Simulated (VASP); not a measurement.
# Ba (Fd-3m) in VASP: relaxation of cell and atoms with LDA

Aim: the relaxation of cell and atoms of Ba with LDA.

Program: VASP 6.6.1. These are calculated values, not measurements. Logs are shortened: lines on timing, memory, paths and dates and some standing lists are left out, and cuts for length are marked.

## 1. The cell of the first run

Symmetry: Fd-3m, No. 227, cubic system. Conventional cell: a = 8.680 Å, b = 8.680 Å, c = 8.680 Å, α = 90.00°, β = 90.00°, γ = 90.00°. Within 4.9 Å of Ba (site symmetry -43m) lie 4 Ba at 3.76 Å.

This isn't the form of Ba at room conditions, which is bcc.

## 2. Relaxation of cell and atoms, LDA

Contents of INCAR:

```
SYSTEM = Ba
  PREC = Accurate
  ENCUT = 500
  EDIFF = 1E-7
  ISMEAR = -1
  SIGMA = 0.1
  LREAL = .FALSE.
  LASPH = .TRUE.
  NELM = 120
  ALGO = Normal
  ISIF = 3
  LWAVE = .FALSE.
  LCHARG = .FALSE.
  IBRION = 2
  NSW = 60
  EDIFFG = -0.03
  GGA_COMPAT = .FALSE.
  NELMIN = 4
```

Contents of KPOINTS:

```
Automatic mesh
0
G
  5 5 5
  0 0 0
```

Contents of POSCAR:

```
Ba
1.0
    0.0000000000      4.3400000000      4.3400000000
    4.3400000000      0.0000000000      4.3400000000
    4.3400000000      4.3400000000      0.0000000000
Ba
2
Direct
    0.0000000000      0.0000000000      0.0000000000
    0.2500000000      0.2500000000      0.2500000000
```

Potentials or basis: VASP PAW LDA potentials, release 64 (Ba_sv).

The run is started by

```bash
> cat potpaw_LDA.64/Ba_sv/POTCAR > POTCAR
> mpirun -np 1 vasp_std > vasp.out
```

OUTCAR:

```text
SYSTEM = Ba
   PREC = Accurate
   ENCUT = 500
   EDIFF = 1E-7
   ISMEAR = -1
   LREAL = .FALSE.
   LASPH = .TRUE.
   NELM = 120
   ISIF = 3
   IBRION = 2
   NSW = 60
   EDIFFG = -0.03
   NELMIN = 4

 ion  position               nearest neighbor table
   1  0.000  0.000  0.000-   2 3.76   2 3.76   2 3.76   2 3.76
   2  0.250  0.250  0.250-   1 3.76   1 3.76   1 3.76   1 3.76

  LATTYP: Found a face centered cubic cell.
 ALAT       =     8.6800000000

  Lattice vectors:

 A1 = (   0.0000000000,   4.3400000000,   4.3400000000)
 A2 = (   4.3400000000,   0.0000000000,   4.3400000000)
 A3 = (   4.3400000000,   4.3400000000,   0.0000000000)

Analysis of symmetry for initial positions (statically):
=====================================================================
 Subroutine PRICEL returns:
 Original cell was already a primitive cell.

 Routine SETGRP: Setting up the symmetry group for a
 face centered cubic supercell.

 Subroutine GETGRP returns: Found 48 space group operations
 (whereof 24 operations were pure point group operations)
 out of a pool of 48 trial point group operations.

The static configuration has the point symmetry T_d .
 The point group associated with its full space group is O_h .

Analysis of symmetry for dynamics (positions and initial velocities):
=====================================================================
 Subroutine PRICEL returns:
 Original cell was already a primitive cell.

 Routine SETGRP: Setting up the symmetry group for a
 face centered cubic supercell.

 Subroutine GETGRP returns: Found 48 space group operations
 (whereof 24 operations were pure point group operations)
 out of a pool of 48 trial point group operations.

The dynamic configuration has the point symmetry T_d .
 The point group associated with its full space group is O_h .

 Subroutine INISYM returns: Found 48 space group operations
 (whereof 24 operations are pure point group operations),
 and found     1 'primitive' translations

----------------------------------------------------------------------------------------

                                     Primitive cell

  volume of cell :     163.4930

  direct lattice vectors                    reciprocal lattice vectors
     0.000000000  4.340000000  4.340000000    -0.115207373  0.115207373  0.115207373
     4.340000000  0.000000000  4.340000000     0.115207373 -0.115207373  0.115207373
     4.340000000  4.340000000  0.000000000     0.115207373  0.115207373 -0.115207373

  length of vectors
     6.137686861  6.137686861  6.137686861     0.199545024  0.199545024  0.199545024

  position of ions in fractional coordinates (direct lattice)
     0.000000000  0.000000000  0.000000000
     0.250000000  0.250000000  0.250000000

  ion indices of the primitive-cell ions
   primitive index   ion index
                 1           1
                 2           2

----------------------------------------------------------------------------------------

 KPOINTS: Automatic mesh

Automatic generation of k-mesh.
 Grid dimensions read from file:
 generate k-points for:    5    5    5

 Generating k-lattice:

  Cartesian coordinates                     Fractional coordinates (reciprocal lattice)
    -0.023041475  0.023041475  0.023041475     0.200000000  0.000000000  0.000000000
     0.023041475 -0.023041475  0.023041475     0.000000000  0.200000000  0.000000000
     0.023041475  0.023041475 -0.023041475     0.000000000  0.000000000  0.200000000

  Length of vectors
     0.039909005  0.039909005  0.039909005

  Shift w.r.t. Gamma in fractional coordinates (k-lattice)
     0.000000000  0.000000000  0.000000000

 Subroutine IBZKPT returns following result:
 ===========================================

 Found     10 irreducible k-points:

 Following reciprocal coordinates:
            Coordinates               Weight
  0.000000  0.000000  0.000000      1.000000
  0.200000  0.000000  0.000000      8.000000
  0.400000  0.000000  0.000000      8.000000
  0.200000  0.200000  0.000000      6.000000
  0.400000  0.200000  0.000000     24.000000
 -0.400000  0.200000  0.000000     24.000000
 -0.200000  0.200000  0.000000     12.000000
  0.400000  0.400000  0.000000      6.000000
 -0.400000  0.400000  0.000000     12.000000
 -0.400000  0.400000  0.200000     24.000000
   k-points           NKPTS =     10   k-points in BZ     NKDIM =     10   number of bands    NBANDS=     14
   number of dos      NEDOS =    301   number of ions     NIONS =      2
   total plane-waves  NPLWV = 110592
   dimension x,y,z NGX =    48 NGY =   48 NGZ =   48
   dimension x,y,z NGXF=    96 NGYF=   96 NGZF=   96
   ions per type =               2
   NGX,Y,Z   is equivalent  to a cutoff of  13.00, 13.00, 13.00 a.u.
   NGXF,Y,Z  is equivalent  to a cutoff of  26.00, 26.00, 26.00 a.u.
 SYSTEM =  Ba
   PREC   = accura    normal or accurate (medium, high low for compatibility)
   ISTART =      0    job   : 0-new  1-cont  2-samecut
   ICHARG =      2    charge: 1-file 2-atom 10-const
   ISPIN  =      1    spin polarized calculation?
   LNONCOLLINEAR =      F non collinear calculations
   LSORBIT =      F    spin-orbit coupling
   LASPH  =      T    aspherical Exc in radial PAW
   ENCUT  =  500.0 eV  36.75 Ry    6.06 a.u.  11.19 11.19 11.19*2*pi/ulx,y,z
   NELM   =    120;   NELMIN=  4; NELMDL= -5     # of ELM steps
   EDIFF  = 0.1E-06   stopping-criterion for ELM
   LREAL  =      F    real-space projection
   EDIFFG = -.3E-01   stopping-criterion for IOM
   NSW    =     60    number of steps for IOM
   IBRION =      2    ionic relax: 0-MD 1-quasi-New 2-CG
   NFREE  =      1    steps in history (QN), initial steepest desc. (CG)
   ISIF   =      3    stress and relaxation
   ISYM   =      2    0-nonsym 1-usesym 2-fastsym
   POTIM  = 0.5000    time-step for ionic-motion
   TEBEG  =    0.0;   TEEND  =   0.0 temperature during run
   PSTRESS=    0.0 pullay stress
   NELECT =      20.0000    total number of electrons
   NUPDOWN=      -1.0000    fix difference up-down
   EMIN   =  10.00;   EMAX   =-10.00  energy-range for DOS
   EFERMI =   0.00;   METHOD = LEGACY
   ISMEAR =    -1;   SIGMA  =   0.10  broadening in eV -4-tet -1-fermi 0-gaus
   EFERMI_NEDOS =   21; number of points for ismear=-14 and -15
   IALGO  =     38    algorithm
   IMIX   =      4    mixing-type and parameters
     AMIX     =   0.40;   BMIX     =  1.00
     AMIX_MAG =   1.60;   BMIX_MAG =  1.00
  volume/ion in A,a.u.               =      81.75       551.65
  Fermi-wavevector in a.u.,A,eV,Ry     =   0.812678  1.535738  8.985904  0.660445
  Thomas-Fermi vector in A             =   1.922264
   LORBIT       =      0    0 simple, 1 ext, 2 COOP (PROOUT), +10 PAW based schemes
   GGA     = CA    functional components
   LHFCALC =     F    Hartree Fock is set to
   AEXX    =    0.0000 exact exchange contribution
   IVDW    =     0    specifies the selected vdW correction
   LEPSILON=     F    determine dielectric tensor
   LRPA    =     F    only Hartree local field effects (RPA)
 conjugate gradient relaxation of ions
 non-spin polarized calculation
  energy-cutoff  :      500.00
  volume of cell :      163.49
 maximum number of plane-waves:      4161
 NGX is ok and might be reduce to    48

--------------------------------------- Ionic step        1  -------------------------------------------

 number of electron      19.9999999 magnetization

 Free energy of the ion-electron system (eV)
  ---------------------------------------------------
  ext. energy  EPLUGINS =         0.00000000
  ---------------------------------------------------
  free energy    TOTEN  =        -2.43648627 eV

  energy without entropy =       -2.26163790  energy(sigma->0) =       -2.34906208

------------------------ aborting loop because EDIFF is reached ----------------------------------------

  FORCE on cell =-STRESS in cart. coord.  units (eV):
  Direction    XX          YY          ZZ          XY          YZ          ZX
  --------------------------------------------------------------------------------------
  -------------------------------------------------------------------------------------
  Total       -0.8378226     -0.8378226     -0.8378226      0.0000000      0.0000000     -0.0000000
  in kB       -8.2103835     -8.2103835     -8.2103835      0.0000000      0.0000000     -0.0000000
  external PRESSURE =      -8.2103835 kB  Pullay stress =       0.0000000 kB
[... 93 lines left out ...]
  energy  without entropy=       -2.5653632601  energy(sigma->0) =       -2.62620597

--------------------------------------- Ionic step        4  -------------------------------------------

 number of electron      20.0000000 magnetization

 E-fermi :   2.5411     XC(G=0):  -8.9205

 val. band max:        2.4521933235   @ k =  -0.4000   0.2000   0.0000
 cond. band min:       2.6177496982   @ k =  -0.4000   0.2000   0.0000
 fundamental gap:      0.1655563747
 Fermi energy:         2.5411024792

 k-point     1 :       0.0000    0.0000    0.0000
  band No.  band energies     occupation
      1     -26.8050      2.00000
      2     -25.0657      2.00000
      3     -12.4287      2.00000
      4     -12.4287      2.00000
      5     -12.4287      2.00000
      6     -10.3350      2.00000
      7     -10.3350      2.00000
      8     -10.3350      2.00000
      9       0.7300      2.00000
     10       2.6296      0.58442
     11       2.6296      0.58442
     12       4.5454      0.00000
     13       4.5454      0.00000
     14       4.5454      0.00000
[... 292 lines left out ...]
  energy  without entropy=       -2.7595902474  energy(sigma->0) =       -2.80684127

--------------------------------------- Ionic step        8  -------------------------------------------

 number of electron      19.9999999 magnetization

 Free energy of the ion-electron system (eV)
  ---------------------------------------------------
  ext. energy  EPLUGINS =         0.00000000
  ---------------------------------------------------
  free energy    TOTEN  =        -2.85545576 eV

  energy without entropy =       -2.76134854  energy(sigma->0) =       -2.80840215

 E-fermi :   1.8075     XC(G=0):  -8.1752

 val. band max:        1.7720422179   @ k =   0.2000   0.0000   0.0000
 cond. band min:       1.9070886966   @ k =  -0.4000   0.2000   0.0000
 fundamental gap:      0.1350464787
 Fermi energy:         1.8074530955

 k-point     1 :       0.0000    0.0000    0.0000
  band No.  band energies     occupation
      1     -27.4816      2.00000
      2     -26.5164      2.00000
      3     -13.0739      2.00000
      4     -13.0739      2.00000
      5     -13.0739      2.00000
      6     -11.6152      2.00000
      7     -11.6152      2.00000
      8     -11.6152      2.00000
      9      -0.2255      2.00000
     10       1.9256      0.46958
     11       1.9256      0.46958
     12       3.2958      0.00000
     13       3.2958      0.00000
     14       3.2958      0.00000
[... 180 lines left out ...]
  FREE ENERGIE OF THE ION-ELECTRON SYSTEM (eV)
  ---------------------------------------------------
  free  energy   TOTEN  =        -2.8554557578 eV

  energy  without entropy=       -2.7613485413  energy(sigma->0) =       -2.80840215

 reached required accuracy - stopping structural energy minimisation
```

Run time: 3.4 min. Hardware: 1 thread of Intel Xeon 8481C, shared host; peak memory 0.27 GiB.

What came out:

```yaml
Free_energy: -2.8555 eV
Relaxed_volume: 51.05 Å³/atom
Relaxed_cell: a = 5.246 Å, b = 5.246 Å, c = 5.246 Å, α = 60.00°, β = 60.00°, γ = 60.00°
Space_group_after_relaxing_to_0.1_Å: Fd-3m (No. 227)
Energy_gained_by_relaxing: 209.5 meV/atom
Ionic_steps: 8
Pressure_after_relaxing: 0.0 GPa
Band_gap_on_the_k_mesh: zero (bands 10 and 11 overlap by 0.16 eV)
```

Step by step:
```
step  energy change (eV)  largest force (eV/Å)  pressure (GPa)  volume (Å³)
   1              0.0000                0.0000           -0.82       163.49
   2             -0.0526                0.0000           -0.92       153.78
   3             -0.2506                0.0000           -1.43       126.96
   4             -0.1170                0.0000            6.54        83.05
   5             -0.3573                0.0000           -1.28       114.81
   6             -0.4108                0.0000            0.77        98.08
   7             -0.4176                0.0000           -0.26       103.57
   8             -0.4190                0.0000           -0.04       102.10
```

Final structure:
```
Ba
1.0
     0.00000    3.70966    3.70966
     3.70966    0.00000    3.70966
     3.70966    3.70966    0.00000
Ba
2
Direct
  0.00000 0.00000 0.00000
  0.25000 0.25000 0.25000
```

Caveat: the volume moved by over 15 % at a fixed basis, so the end points are rough; spin-orbit coupling is left out, which moves the levels of the heavy elements.

The gap in the log of VASP goes by the Fermi energy; the results here count the filled bands.